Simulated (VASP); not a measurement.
# BaZrO3 (Pm-3m) in VASP: further runs

The runs below take BaZrO3 through single point, with PBE.

Everything below comes from runs of VASP 6.6.1. Logs are shortened: lines on timing, memory, paths and dates and some standing lists are left out, and cuts for length are marked.

## Step 1: The cell of the first run

The structure is cubic, space group Pm-3m (No. 221). Conventional cell: a = 4.227 Å, b = 4.227 Å, c = 4.227 Å, α = 90.00°, β = 90.00°, γ = 90.00°. Within 3.9 Å of Ba (site symmetry m-3m) lie 12 O at 2.99 Å and 8 Zr at 3.66 Å. Zr (site symmetry m-3m) has 6 O at 2.11 Å within 2.8 Å. O (site symmetry 4/mmm) has 2 Zr at 2.11 Å within 2.8 Å.

## Step 2: Single point, PBE

INCAR reads:

```
SYSTEM = BaZrO3
ALGO     = Normal         ! electronic algorithm
EDIFF    = 1E-6           ! SCF threshold, eV
ENCUT    = 600            ! plane-wave cutoff, eV
GGA      = PE             ! functional
GGA_COMPAT= .False.      
ISIF     = 2              ! what is computed and relaxed
ISMEAR   = 0              ! smearing method
LASPH    = .True.         ! aspherical terms in the spheres
LCHARG   = .False.        ! write CHGCAR
LREAL    = .False.        ! projectors in reciprocal space
LWAVE    = .False.        ! write WAVECAR
NBANDS   = 28             ! bands
NELM     = 120            ! most SCF steps
PREC     = Accurate       ! precision mode
SIGMA    = 0.02           ! smearing width, eV
```

KPOINTS reads:

```
k-points
0
Gamma
  6 6 6
  0 0 0
```

POSCAR reads:

```
BaZrO3
1.0
    4.2272125833      0.0000000000      0.0000000000
    0.0000000000      4.2272125833      0.0000000000
    0.0000000000      0.0000000000      4.2272125833
Ba Zr O
1 1 3
Direct
    0.0000000000      0.0000000000      0.0000000000
    0.5000000000      0.5000000000      0.5000000000
    0.5000000000      0.5000000000      0.0000000000
    0.0000000000      0.5000000000      0.5000000000
    0.5000000000      0.0000000000      0.5000000000
```

Potentials or basis: VASP PAW PBE potentials, release 64 (Ba_sv, Zr_sv, O).

Command:

```sh
$ cat potpaw_PBE.64/Ba_sv/POTCAR potpaw_PBE.64/Zr_sv/POTCAR potpaw_PBE.64/O/POTCAR > POTCAR
$ mpirun -np 1 vasp_std > vasp.out
```

OUTCAR:

```text
SYSTEM = BaZrO3
   EDIFF = 1E-6
   ENCUT = 600
   GGA = PE
   ISIF = 2
   ISMEAR = 0
   LASPH = .True.
   LREAL = .False.
   NELM = 120
   PREC = Accurate

 ion  position               nearest neighbor table
   1  0.000  0.000  0.000-   3 2.99   4 2.99   5 2.99   4 2.99   5 2.99   3 2.99   4 2.99   4 2.99
                             3 2.99   5 2.99   5 2.99   3 2.99   2 3.66   2 3.66   2 3.66   2 3.66
   2  0.500  0.500  0.500-   3 2.11   4 2.11   5 2.11   3 2.11   5 2.11   4 2.11   1 3.66   1 3.66
                             1 3.66   1 3.66   1 3.66   1 3.66   1 3.66   1 3.66
   3  0.500  0.500  0.000-   2 2.11   2 2.11   1 2.99   1 2.99   1 2.99   1 2.99
   4  0.000  0.500  0.500-   2 2.11   2 2.11   1 2.99   1 2.99   1 2.99   1 2.99
   5  0.500  0.000  0.500-   2 2.11   2 2.11   1 2.99   1 2.99   1 2.99   1 2.99

  LATTYP: Found a simple cubic cell.
 ALAT       =     4.2272125833

  Lattice vectors:

 A1 = (   4.2272125833,   0.0000000000,   0.0000000000)
 A2 = (   0.0000000000,   4.2272125833,   0.0000000000)
 A3 = (   0.0000000000,   0.0000000000,   4.2272125833)

Analysis of symmetry for initial positions (statically):
=====================================================================
 Subroutine PRICEL returns:
 Original cell was already a primitive cell.

 Routine SETGRP: Setting up the symmetry group for a
 simple cubic supercell.

 Subroutine GETGRP returns: Found 48 space group operations
 (whereof 48 operations were pure point group operations)
 out of a pool of 48 trial point group operations.

The static configuration has the point symmetry O_h .

Analysis of symmetry for dynamics (positions and initial velocities):
=====================================================================
 Subroutine PRICEL returns:
 Original cell was already a primitive cell.

 Routine SETGRP: Setting up the symmetry group for a
 simple cubic supercell.

 Subroutine GETGRP returns: Found 48 space group operations
 (whereof 48 operations were pure point group operations)
 out of a pool of 48 trial point group operations.

The dynamic configuration has the point symmetry O_h .

 Subroutine INISYM returns: Found 48 space group operations
 (whereof 48 operations are pure point group operations),
 and found     1 'primitive' translations

----------------------------------------------------------------------------------------

                                     Primitive cell

  volume of cell :      75.5374

  direct lattice vectors                    reciprocal lattice vectors
     4.227212583  0.000000000  0.000000000     0.236562506  0.000000000  0.000000000
     0.000000000  4.227212583  0.000000000     0.000000000  0.236562506  0.000000000
     0.000000000  0.000000000  4.227212583     0.000000000  0.000000000  0.236562506

  length of vectors
     4.227212583  4.227212583  4.227212583     0.236562506  0.236562506  0.236562506

  position of ions in fractional coordinates (direct lattice)
     0.000000000  0.000000000  0.000000000
     0.500000000  0.500000000  0.500000000
     0.500000000  0.500000000  0.000000000
     0.000000000  0.500000000  0.500000000
     0.500000000  0.000000000  0.500000000

  ion indices of the primitive-cell ions
   primitive index   ion index
                 1           1
                 2           2
                 3           3
                 4           4
                 5           5

----------------------------------------------------------------------------------------

 KPOINTS: k-points

Automatic generation of k-mesh.
 Grid dimensions read from file:
 generate k-points for:    6    6    6

 Generating k-lattice:

  Cartesian coordinates                     Fractional coordinates (reciprocal lattice)
     0.039427084  0.000000000  0.000000000     0.166666667  0.000000000  0.000000000
     0.000000000  0.039427084  0.000000000     0.000000000  0.166666667  0.000000000
     0.000000000  0.000000000  0.039427084     0.000000000  0.000000000  0.166666667

  Length of vectors
     0.039427084  0.039427084  0.039427084

  Shift w.r.t. Gamma in fractional coordinates (k-lattice)
     0.000000000  0.000000000  0.000000000

 Subroutine IBZKPT returns following result:
 ===========================================

 Found     20 irreducible k-points:

 Following reciprocal coordinates:
            Coordinates               Weight
  0.000000  0.000000  0.000000      1.000000
  0.166667  0.000000  0.000000      6.000000
  0.333333  0.000000  0.000000      6.000000
  0.500000  0.000000  0.000000      3.000000
  0.166667  0.166667  0.000000     12.000000
  0.333333  0.166667  0.000000     24.000000
[... 12 lines left out ...]
  0.500000  0.500000  0.333333      6.000000
  0.500000  0.500000  0.500000      1.000000
   k-points           NKPTS =     20   k-points in BZ     NKDIM =     20   number of bands    NBANDS=     28
   number of dos      NEDOS =    301   number of ions     NIONS =      5
   total plane-waves  NPLWV =  46656
   dimension x,y,z NGX =    36 NGY =   36 NGZ =   36
   dimension x,y,z NGXF=    72 NGYF=   72 NGZF=   72
   ions per type =               1   1   3
   NGX,Y,Z   is equivalent  to a cutoff of  14.16, 14.16, 14.16 a.u.
   NGXF,Y,Z  is equivalent  to a cutoff of  28.32, 28.32, 28.32 a.u.
 SYSTEM =  BaZrO3
   PREC   = accura    normal or accurate (medium, high low for compatibility)
   ISTART =      0    job   : 0-new  1-cont  2-samecut
   ICHARG =      2    charge: 1-file 2-atom 10-const
   ISPIN  =      1    spin polarized calculation?
   LNONCOLLINEAR =      F non collinear calculations
   LSORBIT =      F    spin-orbit coupling
   LASPH  =      T    aspherical Exc in radial PAW
   ENCUT  =  600.0 eV  44.10 Ry    6.64 a.u.   8.44  8.44  8.44*2*pi/ulx,y,z
   NELM   =    120;   NELMIN=  2; NELMDL= -5     # of ELM steps
   EDIFF  = 0.1E-05   stopping-criterion for ELM
   LREAL  =      F    real-space projection
   EDIFFG = 0.1E-04   stopping-criterion for IOM
   NSW    =      0    number of steps for IOM
   IBRION =     -1    ionic relax: 0-MD 1-quasi-New 2-CG
   NFREE  =      0    steps in history (QN), initial steepest desc. (CG)
   ISIF   =      2    stress and relaxation
   ISYM   =      2    0-nonsym 1-usesym 2-fastsym
   POTIM  = 0.5000    time-step for ionic-motion
   TEBEG  =    0.0;   TEEND  =   0.0 temperature during run
   PSTRESS=    0.0 pullay stress
   NELECT =      40.0000    total number of electrons
   NUPDOWN=      -1.0000    fix difference up-down
   EMIN   =  10.00;   EMAX   =-10.00  energy-range for DOS
   EFERMI =   0.00;   METHOD = LEGACY
   ISMEAR =     0;   SIGMA  =   0.02  broadening in eV -4-tet -1-fermi 0-gaus
   EFERMI_NEDOS =   21; number of points for ismear=-14 and -15
   IALGO  =     38    algorithm
   IMIX   =      4    mixing-type and parameters
     AMIX     =   0.40;   BMIX     =  1.00
     AMIX_MAG =   1.60;   BMIX_MAG =  1.00
  volume/ion in A,a.u.               =      15.11       101.95
  Fermi-wavevector in a.u.,A,eV,Ry     =   1.324466  2.502877 23.867470  1.754210
  Thomas-Fermi vector in A             =   2.453998
   LORBIT       =      0    0 simple, 1 ext, 2 COOP (PROOUT), +10 PAW based schemes
   GGA     = PE    functional components
   LHFCALC =     F    Hartree Fock is set to
   AEXX    =    0.0000 exact exchange contribution
   IVDW    =     0    specifies the selected vdW correction
   LEPSILON=     F    determine dielectric tensor
   LRPA    =     F    only Hartree local field effects (RPA)
 non-spin polarized calculation
 Gauss-broadening in eV      SIGMA  =   0.02
  energy-cutoff  :      600.00
  volume of cell :       75.54
 maximum number of plane-waves:      2560
 NGX is ok and might be reduce to    36
   NGX = 17   NGY = 17   NGZ = 17

 number of electron      40.0000022 magnetization

 Free energy of the ion-electron system (eV)
  ---------------------------------------------------
  ext. energy  EPLUGINS =         0.00000000
  ---------------------------------------------------
  free energy    TOTEN  =       -41.73101573 eV

  energy without entropy =      -41.73101573  energy(sigma->0) =      -41.73101573

 E-fermi :   3.7982     XC(G=0): -10.6424

 val. band max:        3.6073427985   @ k =   0.5000   0.5000   0.5000
 cond. band min:       6.7405374311   @ k =   0.0000   0.0000   0.0000
 fundamental gap:      3.1331946326
 Fermi energy:         3.7981964268

 k-point     1 :       0.0000    0.0000    0.0000
  band No.  band energies     occupation
      1     -43.5717      2.00000
      2     -21.7869      2.00000
      3     -21.6991      2.00000
      4     -21.6991      2.00000
      5     -21.6991      2.00000
      6     -12.7192      2.00000
[... 20 lines left out ...]
     27      10.7869      0.00000
     28      10.7869      0.00000

 k-point     2 :       0.1667    0.0000    0.0000
  band No.  band energies     occupation
      1     -43.5710      2.00000
      2     -21.8704      2.00000
      3     -21.6976      2.00000
      4     -21.6976      2.00000
      5     -21.6585      2.00000
      6     -12.7189      2.00000
[... 20 lines left out ...]
     27      10.7874      0.00000
     28      11.6178      0.00000

 k-point     3 :       0.3333    0.0000    0.0000
  band No.  band energies     occupation
      1     -43.5696      2.00000
      2     -21.9937      2.00000
      3     -21.6946      2.00000
      4     -21.6946      2.00000
      5     -21.6170      2.00000
      6     -12.8078      2.00000
[... 20 lines left out ...]
     27      11.0938      0.00000
     28      11.1894      0.00000

 k-point     4 :       0.5000    0.0000    0.0000
  band No.  band energies     occupation
      1     -43.5688      2.00000
      2     -22.0490      2.00000
      3     -21.6931      2.00000
      4     -21.6931      2.00000
      5     -21.6006      2.00000
      6     -12.8605      2.00000
[... 454 lines left out ...]
     27      11.7146      0.00000
     28      12.3849      0.00000

 k-point    19 :       0.5000    0.5000    0.3333
  band No.  band energies     occupation
      1     -43.5639      2.00000
      2     -21.9070      2.00000
      3     -21.9070      2.00000
      4     -21.8526      2.00000
      5     -21.6810      2.00000
      6     -11.8369      2.00000
[... 20 lines left out ...]
     27      11.9691      0.00000
     28      12.7003      0.00000

 k-point    20 :       0.5000    0.5000    0.5000
  band No.  band energies     occupation
      1     -43.5632      2.00000
      2     -21.9050      2.00000
      3     -21.9050      2.00000
      4     -21.9050      2.00000
      5     -21.6729      2.00000
      6     -11.5784      2.00000
[... 20 lines left out ...]
     27      12.5844      0.00000
     28      12.5844      0.00000

------------------------ aborting loop because EDIFF is reached ----------------------------------------

  FORCE on cell =-STRESS in cart. coord.  units (eV):
  Direction    XX          YY          ZZ          XY          YZ          ZX
  --------------------------------------------------------------------------------------
  -------------------------------------------------------------------------------------
  Total        0.3711341      0.3711341      0.3711341     -0.0000000      0.0000000     -0.0000000
  in kB        7.8718931      7.8718931      7.8718931     -0.0000000      0.0000000     -0.0000000
  external PRESSURE =       7.8718931 kB  Pullay stress =       0.0000000 kB

 VOLUME and BASIS-vectors are now :
 -----------------------------------------------------------------------------
  energy-cutoff  :      600.00
  volume of cell :       75.54
      direct lattice vectors                 reciprocal lattice vectors
     4.227212583  0.000000000  0.000000000     0.236562506  0.000000000  0.000000000
     0.000000000  4.227212583  0.000000000     0.000000000  0.236562506  0.000000000
     0.000000000  0.000000000  4.227212583     0.000000000  0.000000000  0.236562506

 POSITION                                       TOTAL-FORCE (eV/Angst)
 -----------------------------------------------------------------------------------
      0.00000      0.00000      0.00000         0.000000      0.000000      0.000000
      2.11361      2.11361      2.11361         0.000000      0.000000      0.000000
      2.11361      2.11361      0.00000         0.000000      0.000000      0.000000
      0.00000      2.11361      2.11361         0.000000      0.000000      0.000000
      2.11361      0.00000      2.11361         0.000000      0.000000      0.000000
 -----------------------------------------------------------------------------------
    total drift:                                0.000000      0.000000      0.000000

  FREE ENERGIE OF THE ION-ELECTRON SYSTEM (eV)
  ---------------------------------------------------
  free  energy   TOTEN  =       -41.7310157259 eV

  energy  without entropy=      -41.7310157259  energy(sigma->0) =      -41.73101573
```

It used 71 s of CPU time on 1 thread of Intel Xeon 8481C (shared host).

Results:

```
Free energy            : -41.7310 eV
Pressure               : 0.8 GPa
Band gap on the k mesh : 3.13 eV (least direct gap 3.38 eV)
```

Levels at points of the mesh, in eV from the valence-band top:
```tsv
k point	band 17	band 18	band 19	band 20	band 21	band 22	band 23	band 24
(0.00, 0.00, 0.00)	-0.95	-0.25	-0.25	-0.25	3.13	3.13	3.13	4.62
(0.50, 0.00, 0.00)	-1.69	-1.61	-0.49	-0.49	3.55	5.54	5.54	6.34
(0.50, 0.50, 0.00)	-0.93	-0.93	-0.85	-0.07	5.52	5.52	6.31	6.34
(0.50, 0.50, 0.50)	-2.52	0.00	0.00	0.00	5.88	5.88	5.88	6.78
```

Caveat: spin-orbit coupling is left out, which moves the levels of the heavy elements. A k mesh can miss the band edges.

## Step 3: Single point, PBE

INCAR reads:

```
PREC = Accurate ; ENCUT = 600
EDIFF = 1E-6 ; ISMEAR = 0
SIGMA = 0.02 ; LREAL = False
LASPH = True ; NELM = 120
ALGO = Normal ; ISIF = 2
LWAVE = False ; LCHARG = False
GGA = PE ; NBANDS = 28
GGA_COMPAT = False
```

KPOINTS reads:

```
regular mesh
0
Gamma
  6 6 6
```

POSCAR is that of step 2.

Potentials or basis: VASP PAW PBE potentials, release 64 (Ba_sv, Zr_sv, O).

Command:

```sh
$ cat potpaw_PBE.64/Ba_sv/POTCAR potpaw_PBE.64/Zr_sv/POTCAR potpaw_PBE.64/O/POTCAR > POTCAR
$ mpirun -np 1 vasp_std > vasp.out
```

It took 41 s on 1 thread of Intel Xeon 8481C, shared host; peak memory 0.23 GiB.

Results (log left out):

* Free energy: -41.7310 eV
* Pressure: 0.8 GPa
* Band gap on the k mesh: 3.13 eV (least direct gap 3.38 eV)

Levels at points of the mesh, in eV from the valence-band top:
```tsv
k point	band 18	band 19	band 20	band 21	band 22	band 23
(0.00, 0.00, 0.00)	-0.25	-0.25	-0.25	3.13	3.13	3.13
(0.50, 0.00, 0.00)	-1.61	-0.49	-0.49	3.55	5.54	5.54
(0.50, 0.50, 0.00)	-0.93	-0.85	-0.07	5.52	5.52	6.31
(0.50, 0.50, 0.50)	0.00	0.00	0.00	5.88	5.88	5.88
```

Caveat: spin-orbit coupling is left out, which moves the levels of the heavy elements.
